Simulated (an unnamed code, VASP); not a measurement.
Given: the input of a run of VASP 6.6.1 on AlNi3.

The input INCAR:

```
PREC     = Accurate       # precision mode
ENCUT    = 520            # plane-wave cutoff, eV
EDIFF    = 1E-6           # SCF threshold, eV
ISMEAR   = -1             # smearing method
SIGMA    = 0.05           # smearing width, eV
LREAL    = F              # projectors in reciprocal space
LASPH    = T              # aspherical terms in the spheres
NELM     = 150            # most SCF steps
ALGO     = Fast           # electronic algorithm
ISIF     = 2              # what is computed and relaxed
LWAVE    = F              # write WAVECAR
LCHARG   = F              # write CHGCAR
ISPIN    = 2              # spin polarisation
MAGMOM   = 1 1 1 0        # initial moments
LORBIT   = 11             # projections on sites
LMAXMIX  = 4              # l up to which the mixer works
GGA      = PE             # functional
IBRION   = 2              # ionic algorithm
NSW      = 60             # ionic steps
EDIFFG   = -0.01          # ionic threshold
KPAR     = 4
```

The input KPOINTS:

```
regular mesh
0
Gamma
  6 6 6
```

POSCAR

```
AlNi3
1.0
    3.6639769158      0.0000000000      0.0000000000
    0.0000000000      3.6639769158      0.0000000000
    0.0000000000      0.0000000000      3.5230547267
Ni Al
3 1
Direct
    0.5000000000      0.5000000000      0.0000000000
    0.5000000000      0.0000000000      0.5000000000
    0.0000000000      0.5000000000      0.5000000000
    0.0000000000      0.0000000000      0.0000000000
```

Potentials or basis: VASP PAW PBE potentials, release 64 (Ni, Al).

Command:

```sh
$ cat potpaw_PBE.64/Ni/POTCAR potpaw_PBE.64/Al/POTCAR > POTCAR
$ mpirun -np 4 vasp_std > vasp.out
```

Q: Set up the same calculation for the unnamed code. Potentials there: unnamed-code PAW.

A: As run (the cutoff follows the program's own potentials):

input.yaml

```yaml
crystal:
  lattice:
    - [3.6639769158, 0.0, 0.0]
    - [0.0, 3.6639769158, 0.0]
    - [0.0, 0.0, 3.5230547267]
  atoms:
    - { symbol: Ni, position: [0.5, 0.5, 0.0], spin: 1.0 }
    - { symbol: Ni, position: [0.5, 0.0, 0.5], spin: 1.0 }
    - { symbol: Ni, position: [0.0, 0.5, 0.5], spin: 1.0 }
    - { symbol: Al, position: [0.0, 0.0, 0.0] }
hamiltonian:
  xc: pbe
  pseudopotentials: { kind: paw }
magnetization:
  spin_polarized: true
kpoints:
  mp_grid: { grid: [6, 6, 6] }
scf:
  occupations: { method: fermi_dirac, width: 0.05 }
output:
  forces: true
  stress: true
  eigenvalues: true
relax:
  f_tol: 0.01
  max_steps: 40
```

Potentials or basis: unnamed-code PAW.

Run with:

```sh
$ dft run input.yaml --threads 2 --pin off --max-ram 5632MiB --backend cpu --events-out ev --progress --plain --runs-dir out
```

Both were run:

|  | VASP | unnamed code | unnamed code less VASP |
| --- | --- | --- | --- |
| gap on the k mesh at the Fermi level, each at its own relaxed structure (eV) | none | none | - |
| net moment per atom (μB) | 0.17 | 0.18 | +0.005 |
| size of the moment on the site where the two differ most (μB) | 0.24 | 0.26 | +0.018 |

Site moments also hang on the region over which each program counts them. A gap of «none» marks a metal or a gap that the smearing closes. VASP's potentials hold 33 valence electrons a cell and the unnamed code's 57, so a difference there can come from the potentials and not from the codes.

Noted on VASP's run: the relaxation stopped at its first step, so nothing moved. Noted on the unnamed code's run: the relaxation stopped at its first step, so nothing moved.

Cost of the runs:

- unnamed code: 8.7 s of wall time on 2 threads of an Arm Neoverse V2, started by `dft run input.yaml --threads 2 --pin off --max-ram 5632MiB --backend cpu --events-out ev --progress --plain --runs-dir out`.

Each time is that of a single run on a shared host, so it is rough. The unnamed code's time covers its whole relaxation. The unnamed code was a development build.
